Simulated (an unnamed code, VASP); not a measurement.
SiC5: VASP beside the unnamed code

```
Si C
1.0
    -2.03025    2.03025    2.77412
     2.03025   -2.03025    2.77412
     2.03025    2.03025   -2.77412
Si C
1 5
Cartesian
  0.0000 0.0000 2.7741
  1.0151 1.0151 1.3871
  1.0151 1.0151 -1.3871
  -1.0151 1.0151 1.3871
  1.0151 -1.0151 1.3871
  0.0000 0.0000 0.0000
```

Alike in both runs: functional PBE; k mesh 14 × 14 × 14; occupations gaussian, width 0.1 eV; no spin polarisation.

The unnamed code relaxed the structure, and its values are those at the end. VASP's run is a single point on that final structure, the one shown.

|  | VASP | unnamed code |
| --- | --- | --- |
| version | VASP 6.6.1 | unnamed code |
| potentials or method | VASP PAW PBE potentials, release 64 (Si, C) | scalar-relativistic, plane waves, PAW |
| plane-wave cutoff (eV) | 520 | 420 |
| valence electrons in the cell | 24 | 24 |

The unnamed code gave:

| Item | Value |
| --- | --- |
| gap on the k mesh at the Fermi level (eV) | none |
| pressure (GPa) | 0.0 |

Question: Estimate VASP's values.

Answer: gap on the k mesh at the Fermi level (eV): none; pressure (GPa): 0.1.

A gap of «none» marks a metal or a gap that the smearing closes.

Cost of the runs:

- unnamed code: 79 s of wall time on 1 thread of an Intel Xeon at 2.7 GHz, started by `dft run input.yaml --threads 1 --pin off --max-ram 2560MiB --backend cpu --events-out ev --progress --plain --runs-dir out`.

Each time is that of a single run on a shared host, so it is rough. The unnamed code's time covers its whole relaxation, of 6 steps. The unnamed code was a development build. These times show the scale of the cost.
